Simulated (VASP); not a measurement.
# ZnAu (Pm-3m) in VASP: single point with PBEsol

Aim: the single point of ZnAu with PBEsol.

Everything below comes from runs of VASP 6.6.1. Logs are shortened: lines on timing, memory, paths and dates and some standing lists are left out, and cuts for length are marked.

### 1 The cell of the first run

The structure is cubic, space group Pm-3m (No. 221). Conventional cell: a = 3.059 Å, b = 3.059 Å, c = 3.059 Å, α = 90.00°, β = 90.00°, γ = 90.00°. Zn (site symmetry m-3m) has 8 Au at 2.65 Å and 6 Zn at 3.06 Å within 3.5 Å. Within 3.5 Å of Au (site symmetry m-3m) lie 8 Zn at 2.65 Å and 6 Au at 3.06 Å.

### 2 Single point, PBEsol, non-collinear spin, zero start, spin-orbit coupling

INCAR

```
SYSTEM = ZnAu
PREC = Accurate ; ENCUT = 500
EDIFF = 1E-6 ; ISMEAR = 0
SIGMA = 0.0661 ; LREAL = .False.
LASPH = .True. ; NELM = 200
ALGO = Normal ; ISIF = 2
LWAVE = .False. ; LCHARG = .True.
MAGMOM = 0 0 0 0 0 0 ; LORBIT = 11
LSORBIT = .True. ; GGA_COMPAT = .False.
LORBMOM = .True. ; LMAXMIX = 4
GGA = PS ; LVHAR = .True.
NBANDS = 35
```

KPOINTS

```
regular mesh
0
Gamma
  11 11 11
  0 0 0
```

POSCAR

```
ZnAu
1.0
    3.0585030000      0.0000000000      0.0000000000
    0.0000000000      3.0585030000      0.0000000000
    0.0000000000      0.0000000000      3.0585030000
Zn Au
1 1
Direct
    0.5000000000      0.5000000000      0.5000000000
    0.0000000000      0.0000000000      0.0000000000
```

Potentials or basis: VASP PAW PBE potentials, release 64 (Zn, Au).

Started as:

```bash
$ cat potpaw_PBE.64/Zn/POTCAR potpaw_PBE.64/Au/POTCAR > POTCAR
$ mpirun -np 1 vasp_ncl > vasp.out
```

OUTCAR:

```text
SYSTEM = ZnAu
   PREC = Accurate
   ENCUT = 500
   EDIFF = 1E-6
   ISMEAR = 0
   LREAL = .False.
   LASPH = .True.
   NELM = 200
   ISIF = 2
   LORBIT = 11
   LSORBIT = .True.
   GGA = PS

 ion  position               nearest neighbor table
   1  0.500  0.500  0.500-   2 2.65   2 2.65   2 2.65   2 2.65   2 2.65   2 2.65   2 2.65   2 2.65

   2  0.000  0.000  0.000-   1 2.65   1 2.65   1 2.65   1 2.65   1 2.65   1 2.65   1 2.65   1 2.65

  LATTYP: Found a simple cubic cell.
 ALAT       =     3.0585030000

  Lattice vectors:

 A1 = (   3.0585030000,   0.0000000000,   0.0000000000)
 A2 = (   0.0000000000,   3.0585030000,   0.0000000000)
 A3 = (   0.0000000000,   0.0000000000,   3.0585030000)

Analysis of symmetry for initial positions (statically):
=====================================================================
 Subroutine PRICEL returns:
 Original cell was already a primitive cell.

 Routine SETGRP: Setting up the symmetry group for a
 simple cubic supercell.

 Subroutine GETGRP returns: Found 48 space group operations
 (whereof 48 operations were pure point group operations)
 out of a pool of 48 trial point group operations.

The static configuration has the point symmetry O_h .

Analysis of symmetry for dynamics (positions and initial velocities):
=====================================================================
 Subroutine PRICEL returns:
 Original cell was already a primitive cell.

 Routine SETGRP: Setting up the symmetry group for a
 simple cubic supercell.

 Subroutine GETGRP returns: Found 48 space group operations
 (whereof 48 operations were pure point group operations)
 out of a pool of 48 trial point group operations.

The dynamic configuration has the point symmetry O_h .

Analysis of structural, dynamic, and magnetic symmetry:
=====================================================================
 Subroutine PRICEL returns:
 Original cell was already a primitive cell.

 Routine SETGRP: Setting up the symmetry group for a
 simple cubic supercell.

 Subroutine GETGRP returns: Found 48 space group operations
 (whereof 48 operations were pure point group operations)
 out of a pool of 48 trial point group operations.

The overall configuration has the point symmetry O_h .

 Subroutine INISYM returns: Found 48 space group operations
 (whereof 48 operations are pure point group operations),
 and found     1 'primitive' translations

----------------------------------------------------------------------------------------

                                     Primitive cell

  volume of cell :      28.6106

  direct lattice vectors                    reciprocal lattice vectors
     3.058503000  0.000000000  0.000000000     0.326957338  0.000000000  0.000000000
     0.000000000  3.058503000  0.000000000     0.000000000  0.326957338  0.000000000
     0.000000000  0.000000000  3.058503000     0.000000000  0.000000000  0.326957338

  length of vectors
     3.058503000  3.058503000  3.058503000     0.326957338  0.326957338  0.326957338

  position of ions in fractional coordinates (direct lattice)
     0.500000000  0.500000000  0.500000000
     0.000000000  0.000000000  0.000000000

  ion indices of the primitive-cell ions
   primitive index   ion index
                 1           1
                 2           2

----------------------------------------------------------------------------------------

 KPOINTS: regular mesh

Automatic generation of k-mesh.
 Grid dimensions read from file:
 generate k-points for:   11   11   11

 Generating k-lattice:

  Cartesian coordinates                     Fractional coordinates (reciprocal lattice)
     0.029723394  0.000000000  0.000000000     0.090909091  0.000000000  0.000000000
     0.000000000  0.029723394  0.000000000     0.000000000  0.090909091  0.000000000
     0.000000000  0.000000000  0.029723394     0.000000000  0.000000000  0.090909091

  Length of vectors
     0.029723394  0.029723394  0.029723394

  Shift w.r.t. Gamma in fractional coordinates (k-lattice)
     0.000000000  0.000000000  0.000000000

 Subroutine IBZKPT returns following result:
 ===========================================

 Found     56 irreducible k-points:

 Following reciprocal coordinates:
            Coordinates               Weight
  0.000000  0.000000  0.000000      1.000000
  0.090909  0.000000  0.000000      6.000000
  0.181818  0.000000  0.000000      6.000000
  0.272727  0.000000  0.000000      6.000000
  0.363636  0.000000  0.000000      6.000000
  0.454545  0.000000  0.000000      6.000000
[... 16 lines left out ...]
  0.181818  0.090909  0.090909     24.000000
[... 21 lines left out ...]
   LREAL  =      F    real-space projection
   EDIFFG = 0.1E-04   stopping-criterion for IOM
   NSW    =      0    number of steps for IOM
   IBRION =     -1    ionic relax: 0-MD 1-quasi-New 2-CG
   NFREE  =      0    steps in history (QN), initial steepest desc. (CG)
   ISIF   =      2    stress and relaxation
   ISYM   =      2    0-nonsym 1-usesym 2-fastsym
   POTIM  = 0.5000    time-step for ionic-motion
   TEBEG  =    0.0;   TEEND  =   0.0 temperature during run
   PSTRESS=    0.0 pullay stress
   NELECT =      23.0000    total number of electrons
   NUPDOWN=      -1.0000    fix difference up-down
   EMIN   =  10.00;   EMAX   =-10.00  energy-range for DOS
   EFERMI =   0.00;   METHOD = LEGACY
   ISMEAR =     0;   SIGMA  =   0.07  broadening in eV -4-tet -1-fermi 0-gaus
   EFERMI_NEDOS =   21; number of points for ismear=-14 and -15
   IALGO  =     38    algorithm
   IMIX   =      4    mixing-type and parameters
     AMIX     =   0.40;   BMIX     =  1.00
     AMIX_MAG =   1.60;   BMIX_MAG =  1.00
  volume/ion in A,a.u.               =      14.31        96.54
  Fermi-wavevector in a.u.,A,eV,Ry     =   1.522212  2.876564 31.526467  2.317130
  Thomas-Fermi vector in A             =   2.630822
   LORBIT       =     11    0 simple, 1 ext, 2 COOP (PROOUT), +10 PAW based schemes
   GGA     = PS    functional components
   LHFCALC =     F    Hartree Fock is set to
   AEXX    =    0.0000 exact exchange contribution
   IVDW    =     0    specifies the selected vdW correction
   LEPSILON=     F    determine dielectric tensor
   LRPA    =     F    only Hartree local field effects (RPA)
 Gauss-broadening in eV      SIGMA  =   0.07
  energy-cutoff  :      500.00
  volume of cell :       28.61
 maximum number of plane-waves:      1478
 NGX is ok and might be reduce to    24

 number of electron      22.9999994 magnetization       0.0000000     -0.0000000     -0.0000000

 number of electron      22.9999994 magnetization       0.0000000      0.0000000      0.0000000

 number of electron      22.9999994 magnetization      -0.0000000     -0.0000000     -0.0000000

 Free energy of the ion-electron system (eV)
  ---------------------------------------------------
  ext. energy  EPLUGINS =         0.00000000
  ---------------------------------------------------
  free energy    TOTEN  =        -6.18584119 eV

  energy without entropy =       -6.18340795  energy(sigma->0) =       -6.18462457

 E-fermi :   7.9122     XC(G=0): -13.0328

 val. band max:        7.9050957522   @ k =   0.3636   0.2727   0.0909
 cond. band min:       8.0997089576   @ k =   0.2727   0.0000   0.0000
 fundamental gap:      0.1946132054
 Fermi energy:         7.9121865606

 k-point     1 :       0.0000    0.0000    0.0000
  band No.  band energies     occupation
      1      -3.4800      1.00000
      2      -3.4800      1.00000
      3      -0.6042      1.00000
      4      -0.6042      1.00000
      5      -0.6042      1.00000
      6      -0.6042      1.00000
[... 901 lines left out ...]
     34      22.2735      0.00000
     35      24.1425      0.00000

 [... further k-points ...]
[... 5 lines left out ...]
  --------------------------------------------------------------------------------------
  -------------------------------------------------------------------------------------
  Total        1.9867783      1.9867783      1.9867783     -0.0000000     -0.0000000      0.0000000
  in kB      111.2585149    111.2585149    111.2585149     -0.0000000     -0.0000000      0.0000000
  external PRESSURE =     111.2585149 kB  Pullay stress =       0.0000000 kB

 VOLUME and BASIS-vectors are now :
 -----------------------------------------------------------------------------
  energy-cutoff  :      500.00
  volume of cell :       28.61
      direct lattice vectors                 reciprocal lattice vectors
     3.058503000  0.000000000  0.000000000     0.326957338  0.000000000  0.000000000
     0.000000000  3.058503000  0.000000000     0.000000000  0.326957338  0.000000000
     0.000000000  0.000000000  3.058503000     0.000000000  0.000000000  0.326957338

 POSITION                                       TOTAL-FORCE (eV/Angst)
 -----------------------------------------------------------------------------------
      1.52925      1.52925      1.52925         0.000000      0.000000      0.000000
      0.00000      0.00000      0.00000         0.000000      0.000000      0.000000
 -----------------------------------------------------------------------------------
    total drift:                                0.000000     -0.000000     -0.000000

  FREE ENERGIE OF THE ION-ELECTRON SYSTEM (eV)
  ---------------------------------------------------
  free  energy   TOTEN  =        -6.1858411941 eV

  energy  without entropy=       -6.1834079549  energy(sigma->0) =       -6.18462457

 orbital moment (x)

 # of ion     p       d       tot
 ----------------------------------------
  1         0.000  -0.000  -0.000
  2        -0.000   0.000   0.000
 ----------------------------------------
           -0.000   0.000   0.000

 orbital moment (y)

 # of ion     p       d       tot
 ----------------------------------------
  1        -0.000  -0.000  -0.000
  2        -0.000   0.000   0.000
 ----------------------------------------
           -0.000  -0.000  -0.000

 orbital moment (z)

 # of ion     p       d       tot
 ----------------------------------------
  1         0.000   0.000   0.000
  2         0.000   0.000   0.000
 ----------------------------------------
            0.000   0.000   0.000

 Spin-Orbit-Coupling matrix elements

 Ion:    1  E_soc:     -0.0097617
 l=   1
     0.0000000    -0.0004544    -0.0004544
    -0.0004544     0.0000000    -0.0004544
    -0.0004544    -0.0004544     0.0000000
 l=   2
     0.0000000    -0.0002778     0.0000000    -0.0002778    -0.0008947
    -0.0002778     0.0000000    -0.0006711    -0.0002778    -0.0002237
     0.0000000    -0.0006711     0.0000000    -0.0006711     0.0000000
    -0.0002778    -0.0002778    -0.0006711     0.0000000    -0.0002237
    -0.0008947    -0.0002237     0.0000000    -0.0002237     0.0000000
 l=   3
     0.0000000     0.0000000     0.0000000     0.0000000     0.0000000     0.0000000     0.0000000
     0.0000000     0.0000000     0.0000000     0.0000000     0.0000000     0.0000000     0.0000000
     0.0000000     0.0000000     0.0000000     0.0000000     0.0000000     0.0000000     0.0000000
     0.0000000     0.0000000     0.0000000     0.0000000     0.0000000     0.0000000     0.0000000
     0.0000000     0.0000000     0.0000000     0.0000000     0.0000000     0.0000000     0.0000000
     0.0000000     0.0000000     0.0000000     0.0000000     0.0000000     0.0000000     0.0000000
     0.0000000     0.0000000     0.0000000     0.0000000     0.0000000     0.0000000     0.0000000

 Ion:    2  E_soc:     -0.6043142
 l=   1
     0.0000000    -0.0339061    -0.0339061
    -0.0339061     0.0000000    -0.0339061
    -0.0339061    -0.0339061     0.0000000
 l=   2
     0.0000000    -0.0132259     0.0000000    -0.0132259    -0.0535870
    -0.0132259     0.0000000    -0.0401903    -0.0132259    -0.0133968
     0.0000000    -0.0401903     0.0000000    -0.0401903     0.0000000
    -0.0132259    -0.0132259    -0.0401903     0.0000000    -0.0133968
    -0.0535870    -0.0133968     0.0000000    -0.0133968     0.0000000
 l=   3
     0.0000000     0.0000000     0.0000000     0.0000000     0.0000000     0.0000000     0.0000000
     0.0000000     0.0000000     0.0000000     0.0000000     0.0000000     0.0000000     0.0000000
     0.0000000     0.0000000     0.0000000     0.0000000     0.0000000     0.0000000     0.0000000
     0.0000000     0.0000000     0.0000000     0.0000000     0.0000000     0.0000000     0.0000000
     0.0000000     0.0000000     0.0000000     0.0000000     0.0000000     0.0000000     0.0000000
     0.0000000     0.0000000     0.0000000     0.0000000     0.0000000     0.0000000     0.0000000
     0.0000000     0.0000000     0.0000000     0.0000000     0.0000000     0.0000000     0.0000000

 total charge

# of ion       s       p       d       tot
------------------------------------------
    1        0.540   0.530   9.785  10.855
    2        0.637   0.481   8.701   9.820
--------------------------------------------------
tot          1.177   1.011  18.487  20.675

 magnetization (x)

# of ion       s       p       d       tot
------------------------------------------
    1       -0.000   0.000  -0.000  -0.000
    2        0.000   0.000   0.000   0.000
--------------------------------------------------
tot          0.000   0.000   0.000   0.000

 magnetization (y)

# of ion       s       p       d       tot
------------------------------------------
    1        0.000  -0.000  -0.000  -0.000
    2        0.000  -0.000   0.000  -0.000
--------------------------------------------------
tot          0.000  -0.000  -0.000  -0.000

 magnetization (z)

# of ion       s       p       d       tot
------------------------------------------
    1       -0.000  -0.000  -0.000  -0.000
    2        0.000   0.000   0.000   0.000
--------------------------------------------------
tot          0.000   0.000  -0.000   0.000
```

Run time: 86 s. Hardware: 1 thread of Intel Xeon 8481C, shared host; peak memory 0.25 GiB.

What came out:

```yaml
Free_energy: -6.1858 eV
Pressure: 11.1 GPa
Net_moment: 0.00 μB per cell
Valence_electrons_inside_the_program's_atomic_spheres: Zn 10.86; Au 9.82
```

Moments on the atoms (μB; x, y, z):
```
Zn  0.00 0.00 0.00
Au  0.00 0.00 0.00
```

Caveat: the cell stands under pressure; the PAW data sets were made with another functional, which shifts forces and pressure a little.
